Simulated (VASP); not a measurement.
# CsI (Pm-3m) in VASP: further runs

CsI is run at these levels: PBEsol; tasks: relaxation of cell and atoms.

Everything below comes from runs of VASP 6.6.1. Logs are shortened: lines on timing, memory, paths and dates and some standing lists are left out, and cuts for length are marked.

### Step 1. The cell of the first run

Symmetry: Pm-3m, No. 221, cubic system. Conventional cell: a = 4.507 Å, b = 4.507 Å, c = 4.507 Å, α = 90.00°, β = 90.00°, γ = 90.00°. Cs (site symmetry m-3m) has 8 I at 3.90 Å and 6 Cs at 4.51 Å within 5.1 Å. I (site symmetry m-3m) has 8 Cs at 3.90 Å and 6 I at 4.51 Å within 5.1 Å.

### Step 2. Relaxation of cell and atoms, PBEsol, target pressure 20 GPa, at which the enthalpy is minimised

The input, INCAR:

```
ALGO     = Normal         # electronic algorithm
EDIFF    = 1E-7           # SCF threshold, eV
EDIFFG   = -0.001         # ionic threshold
ENCUT    = 500            # plane-wave cutoff, eV
GGA      = PS             # functional
GGA_COMPAT= False        
IBRION   = 2              # ionic algorithm
ISIF     = 3              # what is computed and relaxed
ISMEAR   = 0              # smearing method
LASPH    = True           # aspherical terms in the spheres
LCHARG   = False          # write CHGCAR
LREAL    = False          # projectors in reciprocal space
LWAVE    = False          # write WAVECAR
NELM     = 120            # most SCF steps
NELMIN   = 4            
NSW      = 80             # ionic steps
PREC     = Accurate       # precision mode
PSTRESS  = 200.0        
SIGMA    = 0.01           # smearing width, eV
```

The input, KPOINTS:

```
k-points
0
Gamma
  6 6 6
```

The input, POSCAR:

```
CsI
1.0
    4.5070983244      0.0000000000      0.0000000000
    0.0000000000      4.5070983244      0.0000000000
    0.0000000000      0.0000000000      4.5070983244
Cs I
1 1
Direct
    0.0000000000      0.0000000000      0.0000000000
    0.5000000000      0.5000000000      0.5000000000
```

Potentials or basis: VASP PAW PBE potentials, release 64 (Cs_sv, I).

On the command line:

```
$ cat potpaw_PBE.64/Cs_sv/POTCAR potpaw_PBE.64/I/POTCAR > POTCAR
$ mpirun -np 1 vasp_std > vasp.out
```

OUTCAR:

```text
EDIFF = 1E-7
   EDIFFG = -0.001
   ENCUT = 500
   GGA = PS
   IBRION = 2
   ISIF = 3
   ISMEAR = 0
   LASPH = True
   LREAL = False
   NELM = 120
   NELMIN = 4
   NSW = 80
   PREC = Accurate
   PSTRESS = 200.0

 ion  position               nearest neighbor table
   1  0.000  0.000  0.000-
   2  0.500  0.500  0.500-

  LATTYP: Found a simple cubic cell.
 ALAT       =     4.5070983244

  Lattice vectors:

 A1 = (   4.5070983244,   0.0000000000,   0.0000000000)
 A2 = (   0.0000000000,   4.5070983244,   0.0000000000)
 A3 = (   0.0000000000,   0.0000000000,   4.5070983244)

Analysis of symmetry for initial positions (statically):
=====================================================================
 Subroutine PRICEL returns:
 Original cell was already a primitive cell.

 Routine SETGRP: Setting up the symmetry group for a
 simple cubic supercell.

 Subroutine GETGRP returns: Found 48 space group operations
[... 9 lines left out ...]

 Routine SETGRP: Setting up the symmetry group for a
 simple cubic supercell.

 Subroutine GETGRP returns: Found 48 space group operations
[... 11 lines left out ...]
                                     Primitive cell

  volume of cell :      91.5569

  direct lattice vectors                    reciprocal lattice vectors
     4.507098324  0.000000000  0.000000000     0.221872240  0.000000000  0.000000000
     0.000000000  4.507098324  0.000000000     0.000000000  0.221872240  0.000000000
     0.000000000  0.000000000  4.507098324     0.000000000  0.000000000  0.221872240

  length of vectors
     4.507098324  4.507098324  4.507098324     0.221872240  0.221872240  0.221872240

  position of ions in fractional coordinates (direct lattice)
     0.000000000  0.000000000  0.000000000
     0.500000000  0.500000000  0.500000000

  ion indices of the primitive-cell ions
   primitive index   ion index
                 1           1
                 2           2

----------------------------------------------------------------------------------------

 KPOINTS: k-points

Automatic generation of k-mesh.
 Grid dimensions read from file:
 generate k-points for:    6    6    6

 Generating k-lattice:

  Cartesian coordinates                     Fractional coordinates (reciprocal lattice)
     0.036978707  0.000000000  0.000000000     0.166666667  0.000000000  0.000000000
     0.000000000  0.036978707  0.000000000     0.000000000  0.166666667  0.000000000
     0.000000000  0.000000000  0.036978707     0.000000000  0.000000000  0.166666667

  Length of vectors
     0.036978707  0.036978707  0.036978707

  Shift w.r.t. Gamma in fractional coordinates (k-lattice)
     0.000000000  0.000000000  0.000000000

 Subroutine IBZKPT returns following result:
 ===========================================

 Found     20 irreducible k-points:

 Following reciprocal coordinates:
            Coordinates               Weight
  0.000000  0.000000  0.000000      1.000000
  0.166667  0.000000  0.000000      6.000000
  0.333333  0.000000  0.000000      6.000000
  0.500000  0.000000  0.000000      3.000000
  0.166667  0.166667  0.000000     12.000000
  0.333333  0.166667  0.000000     24.000000
[... 12 lines left out ...]
  0.500000  0.500000  0.333333      6.000000
  0.500000  0.500000  0.500000      1.000000
   k-points           NKPTS =     20   k-points in BZ     NKDIM =     20   number of bands    NBANDS=     12
   number of dos      NEDOS =    301   number of ions     NIONS =      2
   total plane-waves  NPLWV =  46656
   dimension x,y,z NGX =    36 NGY =   36 NGZ =   36
   dimension x,y,z NGXF=    72 NGYF=   72 NGZF=   72
   ions per type =               1   1
   NGX,Y,Z   is equivalent  to a cutoff of  13.28, 13.28, 13.28 a.u.
   NGXF,Y,Z  is equivalent  to a cutoff of  26.56, 26.56, 26.56 a.u.
 SYSTEM =  unknown system
   PREC   = accura    normal or accurate (medium, high low for compatibility)
   ISTART =      0    job   : 0-new  1-cont  2-samecut
   ICHARG =      2    charge: 1-file 2-atom 10-const
   ISPIN  =      1    spin polarized calculation?
   LNONCOLLINEAR =      F non collinear calculations
   LSORBIT =      F    spin-orbit coupling
   LASPH  =      T    aspherical Exc in radial PAW
   ENCUT  =  500.0 eV  36.75 Ry    6.06 a.u.   8.22  8.22  8.22*2*pi/ulx,y,z
   NELM   =    120;   NELMIN=  4; NELMDL= -5     # of ELM steps
   EDIFF  = 0.1E-06   stopping-criterion for ELM
   LREAL  =      F    real-space projection
   EDIFFG = -.1E-02   stopping-criterion for IOM
   NSW    =     80    number of steps for IOM
   IBRION =      2    ionic relax: 0-MD 1-quasi-New 2-CG
   NFREE  =      1    steps in history (QN), initial steepest desc. (CG)
   ISIF   =      3    stress and relaxation
   ISYM   =      2    0-nonsym 1-usesym 2-fastsym
   POTIM  = 0.5000    time-step for ionic-motion
   TEBEG  =    0.0;   TEEND  =   0.0 temperature during run
   PSTRESS=  200.0 pullay stress
   NELECT =      16.0000    total number of electrons
   NUPDOWN=      -1.0000    fix difference up-down
   EMIN   =  10.00;   EMAX   =-10.00  energy-range for DOS
   EFERMI =   0.00;   METHOD = LEGACY
   ISMEAR =     0;   SIGMA  =   0.01  broadening in eV -4-tet -1-fermi 0-gaus
   EFERMI_NEDOS =   21; number of points for ismear=-14 and -15
   IALGO  =     38    algorithm
   IMIX   =      4    mixing-type and parameters
     AMIX     =   0.40;   BMIX     =  1.00
     AMIX_MAG =   1.60;   BMIX_MAG =  1.00
  volume/ion in A,a.u.               =      45.78       308.93
  Fermi-wavevector in a.u.,A,eV,Ry     =   0.915274  1.729617 11.397961  0.837726
  Thomas-Fermi vector in A             =   2.039997
   LORBIT       =      0    0 simple, 1 ext, 2 COOP (PROOUT), +10 PAW based schemes
   GGA     = PS    functional components
   LHFCALC =     F    Hartree Fock is set to
   AEXX    =    0.0000 exact exchange contribution
   IVDW    =     0    specifies the selected vdW correction
   LEPSILON=     F    determine dielectric tensor
   LRPA    =     F    only Hartree local field effects (RPA)
 conjugate gradient relaxation of ions
 non-spin polarized calculation
 Gauss-broadening in eV      SIGMA  =   0.01
  energy-cutoff  :      500.00
  volume of cell :       91.56
 maximum number of plane-waves:      2360
 NGX is ok and might be reduce to    36
   NGX = 17   NGY = 17   NGZ = 17

--------------------------------------- Ionic step        1  -------------------------------------------

 number of electron      15.9999999 magnetization

 Free energy of the ion-electron system (eV)
  ---------------------------------------------------
  ext. energy  EPLUGINS =         0.00000000
  ---------------------------------------------------
  free energy    TOTEN  =        -5.77458088 eV

  energy without entropy =       -5.77458088  energy(sigma->0) =       -5.77458088

 E-fermi :   1.0355     XC(G=0):  -8.1256

 val. band max:        0.9374746019   @ k =   0.5000   0.5000   0.0000
 cond. band min:       4.7686694789   @ k =   0.0000   0.0000   0.0000
 fundamental gap:      3.8311948770
 Fermi energy:         1.0355248480
[... 1021 lines left out ...]
  energy  without entropy=       -4.8254617693  energy(sigma->0) =       -4.82546177

  enthalpy is  TOTEN    =         2.8188131181 eV   P V=        7.6442748874

[... ionic steps 4 to 13 ...]

--------------------------------------- Ionic step       14  -------------------------------------------

 number of electron      15.9999999 magnetization

------------------------ aborting loop because EDIFF is reached ----------------------------------------
[... 71 lines left out ...]
--------------------------------------- Ionic step       16  -------------------------------------------

 number of electron      15.9999999 magnetization

 Free energy of the ion-electron system (eV)
  ---------------------------------------------------
  ext. energy  EPLUGINS =         0.00000000
  ---------------------------------------------------
  free energy    TOTEN  =        -4.44034368 eV

  energy without entropy =       -4.44034368  energy(sigma->0) =       -4.44034368

 E-fermi :   5.2107     XC(G=0): -10.2913

 val. band max:        5.1257037728   @ k =   0.0000   0.0000   0.0000
 cond. band min:       7.4324204512   @ k =   0.0000   0.0000   0.0000
 fundamental gap:      2.3067166784
 Fermi energy:         5.2106674188
[... 331 lines left out ...]
  energy  without entropy=       -4.4403436799  energy(sigma->0) =       -4.44034368

  enthalpy is  TOTEN    =         2.7606489284 eV   P V=        7.2009926083

 reached required accuracy - stopping structural energy minimisation
```

CONTCAR:

```text
CsI
   1.00000000000000
     3.8638861135959259    0.0000000000000000   -0.0000000000000000
    -0.0000000000000000    3.8638861135959259   -0.0000000000000000
    -0.0000000000000000    0.0000000000000000    3.8638861135959259
  Cs              I
     1     1
Direct
     0.0000000000000000    0.0000000000000000    0.0000000000000000
     0.5000000000000000    0.5000000000000000    0.5000000000000000

  0.00000000E+00  0.00000000E+00  0.00000000E+00
  0.00000000E+00  0.00000000E+00  0.00000000E+00
```

It took 3.8 min on 1 thread of Intel Xeon 6975P-C, shared host; peak memory 0.23 GiB.

Results:

```
Free energy                                            : -4.4403 eV
Relaxed volume                                         : 28.84 Å³/atom
Relaxed cell                                           : a = 3.864 Å, b = 3.864 Å, c = 3.864 Å, α = 90.00°, β = 90.00°, γ = 90.00°
Space group after relaxing (to 0.05 Å)                 : Pm-3m (No. 221)
Energy change on relaxing (the enthalpy is what falls) : +667.1 meV/atom
Ionic steps                                            : 16
Pressure after relaxing                                : 20.0 GPa
Band gap on the k mesh                                 : 2.31 eV, direct
```

Step by step:
```
step  energy change (eV)  largest force (eV/Å)  pressure (GPa)  volume (Å³)
   1              0.0000                0.0000            0.05        91.56
   2              9.7496                0.0000          133.41        34.89
   3              0.9491                0.0000           14.99        61.24
   4              1.1783                0.0000           17.98        59.00
   5              1.3386                0.0000           20.06        57.65
   6              1.2679                0.0000           19.14        58.23
   7              1.2718                0.0000           19.19        58.20
   8              1.2836                0.0000           19.34        58.10
   9              1.2838                0.0000           19.34        58.10
  10              1.2845                0.0000           19.35        58.09
  11              1.2859                0.0000           19.37        58.08
  12              1.2886                0.0000           19.41        58.06
  13              1.2942                0.0000           19.48        58.01
  14              1.3053                0.0000           19.62        57.92
  15              1.3278                0.0000           19.92        57.74
  16              1.3342                0.0000           20.00        57.69
```

Final structure:
```
Cs I
1.0
     3.86389    0.00000    0.00000
     0.00000    3.86389    0.00000
     0.00000    0.00000    3.86389
Cs I
1 1
Direct
  0.00000 0.00000 0.00000
  0.50000 0.50000 0.50000
```

Levels at points of the mesh, in eV from the valence-band top:
```
           k point  band 6  band 7  band 8  band 9  band 10  band 11
(0.00, 0.00, 0.00)    0.00    0.00    0.00    2.31     2.31     6.12
(0.50, 0.00, 0.00)   -3.43   -1.08   -1.08    3.94     5.65     8.72
(0.50, 0.50, 0.00)   -1.19   -1.19   -0.33    3.41     4.64     5.43
(0.50, 0.50, 0.50)   -3.55   -3.55   -3.55    9.02     9.02     9.02
```

Caveat: the cell is relaxed towards a set pressure, so the enthalpy falls and the energy may rise; the volume moved by over 15 % at a fixed basis, so the end points are rough; the PAW data sets were made with another functional, which shifts forces and pressure a little; spin-orbit coupling is left out, which moves the levels of the heavy elements. Expect the measured gap to be larger: semilocal functionals such as PBEsol lack the derivative discontinuity.

### Step 3. Relaxation of cell and atoms, PBEsol, target pressure 40 GPa, at which the enthalpy is minimised

The input, INCAR:

```
SYSTEM = CsI
PREC = Accurate
ENCUT = 500
EDIFF = 1E-7
ISMEAR = 0
SIGMA = 0.01
LREAL = .False.
LASPH = .True.
NELM = 120
ALGO = Normal
ISIF = 3
LWAVE = .False.
LCHARG = .False.
GGA = PS
IBRION = 2
NSW = 80
EDIFFG = -0.001
PSTRESS = 400.0
GGA_COMPAT = .False.
NELMIN = 4
```

The input, KPOINTS:

```
Automatic mesh
0
Gamma
  6 6 6
  0 0 0
```

POSCAR is that of step 2.

Potentials or basis: VASP PAW PBE potentials, release 64 (Cs_sv, I).

On the command line:

```
$ cat potpaw_PBE.64/Cs_sv/POTCAR potpaw_PBE.64/I/POTCAR > POTCAR
$ mpirun -np 1 vasp_std > vasp.out
```

Wall time 3.7 min (1 thread of Intel Xeon 6975P-C, shared host); peak memory 0.28 GiB.

Results (log left out):

| Quantity | Value |
| --- | --- |
| Free energy | -2.9060 eV |
| Relaxed volume | 24.58 Å³/atom |
| Relaxed cell | a = 3.663 Å, b = 3.663 Å, c = 3.663 Å, α = 90.00°, β = 90.00°, γ = 90.00° |
| Space group after relaxing (to 0.05 Å) | Pm-3m (No. 221) |
| Energy change on relaxing (the enthalpy is what falls) | +1434.3 meV/atom |
| Ionic steps | 10 |
| Pressure after relaxing | 40.0 GPa |
| Band gap on the k mesh | 1.17 eV, direct |

Step by step:
| step | energy change (eV) | largest force (eV/Å) | pressure (GPa) | volume (Å³) |
| --- | --- | --- | --- | --- |
| 1 | 0.0000 | 0.0000 | 0.05 | 91.56 |
| 2 | 257.1291 | 0.0000 | 9824.10 | 8.30 |
| 3 | 0.0228 | 0.0000 | 1.18 | 85.19 |
| 4 | 0.0836 | 0.0000 | 2.59 | 79.91 |
| 5 | 5.5009 | 0.0000 | 74.82 | 41.59 |
| 6 | 2.1773 | 0.0000 | 30.94 | 52.30 |
| 7 | 2.7832 | 0.0000 | 38.87 | 49.50 |
| 8 | 2.9509 | 0.0000 | 41.09 | 48.83 |
| 9 | 2.6992 | 0.0000 | 37.76 | 49.85 |
| 10 | 2.8686 | 0.0000 | 40.00 | 49.16 |

Final structure:
```cif
data_structure
_symmetry_space_group_name_H-M 'P 1'
_symmetry_Int_Tables_number 1
_cell_length_a 3.6632
_cell_length_b 3.6632
_cell_length_c 3.6632
_cell_angle_alpha 90.000
_cell_angle_beta 90.000
_cell_angle_gamma 90.000
_cell_volume 49.16
loop_
_atom_site_label
_atom_site_type_symbol
_atom_site_fract_x
_atom_site_fract_y
_atom_site_fract_z
_atom_site_occupancy
Cs1 Cs 0.00000 0.00000 0.00000 1
I1 I 0.50000 0.50000 0.50000 1
```

Levels at points of the mesh, in eV from the valence-band top:
| k point | band 6 | band 7 | band 8 | band 9 | band 10 | band 11 |
| --- | --- | --- | --- | --- | --- | --- |
| (0.00, 0.00, 0.00) | 0.00 | 0.00 | 0.00 | 1.17 | 1.17 | 7.31 |
| (0.50, 0.00, 0.00) | -4.34 | -1.75 | -1.75 | 3.00 | 4.83 | 9.37 |
| (0.50, 0.50, 0.00) | -1.36 | -1.36 | -0.71 | 2.83 | 4.36 | 4.79 |
| (0.50, 0.50, 0.50) | -4.86 | -4.86 | -4.86 | 9.80 | 9.80 | 9.80 |

Caveat: the cell is relaxed towards a set pressure, so the enthalpy falls and the energy may rise; the volume moved by over 15 % at a fixed basis, so the end points are rough; the PAW data sets were made with another functional, which shifts forces and pressure a little; spin-orbit coupling is left out, which moves the levels of the heavy elements. A k mesh can miss the band edges.
